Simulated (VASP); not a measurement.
# GdO2 (P4/nmm) in VASP: single point with LDA+U

Aim: the single point of GdO2 with LDA+U.

Program: VASP 6.6.1. These are calculated values, not measurements. Logs are shortened: lines on timing, memory, paths and dates and some standing lists are left out, and cuts for length are marked.

## 1. The cell of the first run

It takes space group P4/nmm (No. 129, tetragonal). Conventional cell: a = 3.373 Å, b = 3.373 Å, c = 6.465 Å, α = 90.00°, β = 90.00°, γ = 90.00°. Within 3.1 Å of Gd (site symmetry 4mm) lie 9 O at 2.38 to 2.47 Å. O (site symmetry -4m2) has 8 O at 2.39 to 2.90 Å and 4 Gd at 2.42 Å within 3.2 Å. O (site symmetry 4mm) has 5 Gd at 2.38 to 2.47 Å and 8 O at 2.90 to 2.96 Å within 3.1 Å.

## 2. Single point, LDA+U, collinear spin, antiferromagnetic start

INCAR

```
SYSTEM = GdO2
PREC = Accurate
ENCUT = 800
EDIFF = 1E-6
ISMEAR = 1
SIGMA = 0.05
LREAL = .False.
LASPH = .True.
NELM = 300
ALGO = All
ISIF = 2
LWAVE = .False.
LCHARG = .False.
ISPIN = 2
MAGMOM = 7 -7 0 0 0 0
LORBIT = 11
LMAXMIX = 6
LDAU = .True.
LDAUTYPE = 2
LDAUL = 3 -1
LDAUU = 5 0
LDAUJ = 0 0
LDAUPRINT = 1
GGA = CA
NBANDS = 43
GGA_COMPAT = .False.
ISEARCH = 1
KPAR = 4
```

KPOINTS

```
Automatic mesh
0
Gamma
  7 7 4
  0 0 0
```

POSCAR

```
GdO2
1.0
    3.3733800000      0.0000000000      0.0000000000
    0.0000000000      3.3733800000      0.0000000000
    0.0000000000      0.0000000000      6.4654440000
Gd O
2 4
Direct
    0.0000000000      0.5000000000      0.7321130000
    0.5000000000      0.0000000000      0.2678870000
    0.0000000000      0.0000000000      0.0000000000
    0.5000000000      0.5000000000      0.0000000000
    0.5000000000      0.0000000000      0.6354200000
    0.0000000000      0.5000000000      0.3645800000
```

Potentials or basis: VASP PAW PBE potentials, release 64 (Gd, O).

Started as:

```sh
cat potpaw_PBE.64/Gd/POTCAR potpaw_PBE.64/O/POTCAR > POTCAR
mpirun -np 4 vasp_std > vasp.out
```

OUTCAR:

```text
SYSTEM = GdO2
   PREC = Accurate
   ENCUT = 800
   EDIFF = 1E-6
   ISMEAR = 1
   LREAL = .False.
   LASPH = .True.
   NELM = 300
   ISIF = 2
   ISPIN = 2
   LORBIT = 11
   GGA = CA

 ion  position               nearest neighbor table
   1  0.000  0.500  0.732-   6 2.38   4 2.42   3 2.42   3 2.42   4 2.42   5 2.47   5 2.47   5 2.47
                             5 2.47
   2  0.500  0.000  0.268-   5 2.38   4 2.42   3 2.42   4 2.42   3 2.42   6 2.47   6 2.47   6 2.47
                             6 2.47
   3  0.000  0.000  0.000-   1 2.42   2 2.42   1 2.42   2 2.42
   4  0.500  0.500  0.000-   1 2.42   2 2.42   2 2.42   1 2.42
   5  0.500  0.000  0.635-   2 2.38   1 2.47   1 2.47   1 2.47   1 2.47
   6  0.000  0.500  0.365-   1 2.38   2 2.47   2 2.47   2 2.47   2 2.47

  LATTYP: Found a simple tetragonal cell.
 ALAT       =     3.3733800000
 C/A-ratio  =     1.9166070825

  Lattice vectors:

 A1 = (   3.3733800000,   0.0000000000,   0.0000000000)
 A2 = (   0.0000000000,   3.3733800000,   0.0000000000)
 A3 = (   0.0000000000,   0.0000000000,   6.4654440000)

Analysis of symmetry for initial positions (statically):
=====================================================================
 Subroutine PRICEL returns:
 Original cell was already a primitive cell.

 Routine SETGRP: Setting up the symmetry group for a
 simple tetragonal supercell.

 Subroutine GETGRP returns: Found 16 space group operations
 (whereof  8 operations were pure point group operations)
 out of a pool of 16 trial point group operations.

The static configuration has the point symmetry D_2d.
 The point group associated with its full space group is D_4h.

Analysis of symmetry for dynamics (positions and initial velocities):
=====================================================================
[... 256 lines left out ...]
  o =  0.9930  v =  0.0000  0.0000  0.0000  0.0000  0.0000  0.0000  0.0000  0.0000 -1.0000  0.0000  0.0000  0.0000  0.0000 -0.0000      0.0000  0.0000  0.0000  0.0000  0.0000  0.0000  0.0000  0.0000  0.0000  0.0000  0.0000  0.0000  0.0000  0.0000
  o =  0.9937  v =  0.0000  0.0000  0.0000  0.0000  0.0000  0.0000  0.0000  0.0000 -0.0000  0.0000 -1.0000  0.0000 -0.0000  0.0000      0.0000  0.0000  0.0000  0.0000  0.0000  0.0000  0.0000  0.0000  0.0000  0.0000  0.0000  0.0000  0.0000  0.0000
  o =  0.9947  v =  0.0000  0.0000  0.0000  0.0000  0.0000  0.0000  0.0000  0.0000  0.0000  0.0000  0.0000  0.7669  0.0000  0.6417      0.0000  0.0000  0.0000  0.0000  0.0000  0.0000  0.0000  0.0000  0.0000  0.0000  0.0000  0.0000  0.0000  0.0000
  o =  0.9947  v =  0.0000  0.0000  0.0000  0.0000  0.0000  0.0000  0.0000 -0.6417  0.0000  0.7669 -0.0000 -0.0000  0.0000  0.0000      0.0000  0.0000  0.0000  0.0000  0.0000  0.0000  0.0000  0.0000  0.0000  0.0000  0.0000  0.0000  0.0000  0.0000

 number of electron      59.9999995 magnetization       0.0000000

 Free energy of the ion-electron system (eV)
  ---------------------------------------------------
  ext. energy  EPLUGINS =         0.00000000
  ---------------------------------------------------
  free energy    TOTEN  =       -62.19460997 eV

  energy without entropy =      -62.19416465  energy(sigma->0) =      -62.19446153

 E-fermi :   2.1192     XC(G=0): -12.3239

 val. band max:        2.1133354089   @ k =   0.1429   0.1429   0.2500
 cond. band min:       2.1618926093   @ k =   0.2857   0.0000   0.2500
 fundamental gap:      0.0485572004
 Fermi energy:         2.1192125782

 spin component 1

 k-point     1 :       0.0000    0.0000    0.0000
  band No.  band energies     occupation
      1     -39.9581      1.00000
      2     -37.1174      1.00000
      3     -18.4041      1.00000
      4     -17.2662      1.00000
      5     -17.2662      1.00000
      6     -16.2113      1.00000
[... 2153 lines left out ...]
     41       9.3909      0.00000
     42       9.9621      0.00000

 [... further k-points ...]

 [bands above 42 left out]

------------------------ aborting loop because EDIFF is reached ----------------------------------------

  FORCE on cell =-STRESS in cart. coord.  units (eV):
  Direction    XX          YY          ZZ          XY          YZ          ZX
  --------------------------------------------------------------------------------------
  -------------------------------------------------------------------------------------
  Total       -4.7511178     -4.7511178     -4.6731907      0.0000000      0.0000000     -0.0000000
  in kB     -103.4611961   -103.4611961   -101.7642418      0.0000000      0.0000000     -0.0000000
  external PRESSURE =    -102.8955447 kB  Pullay stress =       0.0000000 kB

 VOLUME and BASIS-vectors are now :
 -----------------------------------------------------------------------------
  energy-cutoff  :      800.00
  volume of cell :       73.57
      direct lattice vectors                 reciprocal lattice vectors
     3.373380000  0.000000000  0.000000000     0.296438587  0.000000000  0.000000000
     0.000000000  3.373380000  0.000000000     0.000000000  0.296438587  0.000000000
     0.000000000  0.000000000  6.465444000     0.000000000  0.000000000  0.154668419

 POSITION                                       TOTAL-FORCE (eV/Angst)
 -----------------------------------------------------------------------------------
      0.00000      1.68669      4.73344         0.000000     -0.000000      0.097334
      1.68669      0.00000      1.73201        -0.000000     -0.000000     -0.097334
      0.00000      0.00000      0.00000         0.000000      0.000000      0.000000
      1.68669      1.68669      0.00000         0.000000     -0.000000      0.000000
      1.68669      0.00000      4.10827        -0.000000     -0.000000      0.033735
      0.00000      1.68669      2.35717         0.000000     -0.000000     -0.033735
 -----------------------------------------------------------------------------------
    total drift:                                0.000000     -0.000000     -0.000000

  FREE ENERGIE OF THE ION-ELECTRON SYSTEM (eV)
  ---------------------------------------------------
  free  energy   TOTEN  =       -62.1946099736 eV

  energy  without entropy=      -62.1941596342  energy(sigma->0) =      -62.19445986

 total charge

# of ion       s       p       d       f       tot
--------------------------------------------------
    1        2.021   5.633   0.471   7.001  15.127
    2        2.021   5.633   0.471   7.001  15.127
    3        1.580   3.245   0.000   0.000   4.825
    4        1.580   3.245   0.000   0.000   4.825
    5        1.541   3.405   0.000   0.000   4.946
    6        1.541   3.405   0.000   0.000   4.946
--------------------------------------------------
tot         10.284  24.567   0.942  14.003  49.796

 magnetization (x)

# of ion       s       p       d       f       tot
--------------------------------------------------
    1       -0.004  -0.065   0.039   6.884   6.854
    2        0.004   0.065  -0.039  -6.884  -6.854
    3        0.000   0.000   0.000   0.000   0.000
    4        0.000   0.000   0.000   0.000   0.000
    5       -0.001  -0.017   0.000   0.000  -0.018
    6        0.001   0.017   0.000   0.000   0.018
--------------------------------------------------
tot          0.000   0.000   0.000   0.000   0.000
```

OSZICAR:

```text
N       E                     dE             d eps       ncg     rms           ort
DAV:   1     0.621520462804E+03    0.62152E+03   -0.31988E+04  1290   0.112E+04
DAV:   2     0.119097313455E+03   -0.50242E+03   -0.43177E+03  1290   0.955E+02
DAV:   3    -0.396018455362E+02   -0.15870E+03   -0.14561E+03  1290   0.330E+02
DAV:   4    -0.590814859440E+02   -0.19480E+02   -0.19153E+02  1290   0.114E+02
[... 14 lines left out ...]
 trl  70    -0.618687544154E+02    0.32585E+00   -0.41710E-02  1290   0.211E-05   0.308E-01
SDA:  71    -0.621946077001E+02   -0.12541E-05   -0.41710E-02  1290   0.250E-05   0.150E-05
CGA:  72    -0.621946081115E+02   -0.41136E-06   -0.40712E-06  1290   0.225E-05  -0.178E-07
CGA:  73    -0.621946091898E+02   -0.10783E-05   -0.10742E-05  1290   0.115E-05   0.376E-06
CGA:  74    -0.621946099736E+02   -0.78386E-06   -0.74874E-06  1290   0.237E-05   0.238E-06
   1 F= -.62194610E+02 E0= -.62194460E+02  d E =-.450339E-03  mag=     0.0000
```

Wall time 5.9 min (4 MPI ranks of Intel Xeon Platinum 8259CL at 2.50GHz (Skylake/Cascade Lake), shared host); peak memory 0.69 GiB.

Results:

| Quantity | Value |
| --- | --- |
| Free energy | -62.1946 eV |
| Pressure | -10.3 GPa |
| Largest force | 0.097 eV/Å |
| Band gap on the k mesh | zero (filled and empty bands overlap) |
| Net moment | 0.00 μB per cell |
| Site moments | Gd +6.85, -6.85; O +0.00, -0.02, +0.02 (each value once) μB |
| Valence electrons inside the program's atomic spheres | Gd 15.13; O 4.83, 4.95 (each value once) |

Forces on the atoms (eV/Å):
```
Gd   0.000  0.000  0.097
Gd   0.000  0.000 -0.097
O    0.000  0.000  0.000
O    0.000  0.000  0.000
O    0.000  0.000  0.034
O    0.000  0.000 -0.034
```

Stress tensor (GPa, compression positive):
```
-10.35   0.00   0.00
  0.00 -10.35   0.00
  0.00   0.00 -10.18
```

Levels at points of the mesh, in eV from the Fermi level:
Spin up:
| k point | band 28 | band 29 | band 30 | band 31 | band 32 | band 33 |
| --- | --- | --- | --- | --- | --- | --- |
| (0.00, 0.00, 0.00) | -0.48 | 0.26 | 0.48 | 0.48 | 2.71 | 4.92 |
| (0.00, 0.00, 0.50) | -0.35 | -0.35 | 0.49 | 0.49 | 3.54 | 4.06 |
Spin down:
| k point | band 27 | band 28 | band 29 | band 30 | band 31 | band 32 | band 33 | band 34 |
| --- | --- | --- | --- | --- | --- | --- | --- | --- |
| (0.00, 0.00, 0.00) | -0.48 | -0.48 | 0.26 | 0.48 | 0.48 | 2.71 | 4.92 | 5.90 |
| (0.00, 0.00, 0.50) | -0.77 | -0.35 | -0.35 | 0.49 | 0.49 | 3.54 | 4.06 | 5.60 |

Eigenvalues of the final occupation matrices:
| site | spin | trace | eigenvalues |
| --- | --- | --- | --- |
| site 1 f | 1 | 6.95 | 0.99 0.99 0.99 0.99 0.99 0.99 0.99 |
| site 1 f | 2 | 0.06 | 0.00 0.00 0.01 0.01 0.01 0.01 0.01 |
| site 2 f | 1 | 0.06 | 0.00 0.00 0.01 0.01 0.01 0.01 0.01 |
| site 2 f | 2 | 6.95 | 0.99 0.99 0.99 0.99 0.99 0.99 0.99 |

Caveat: the cell stands under tension; the PAW data sets were made with another functional, which shifts forces and pressure a little; spin-orbit coupling is left out, which moves the levels of the heavy elements. The state reached can hang on the start; a lower one may exist.

The gap in the log of VASP goes by the Fermi energy; the results here count the filled bands.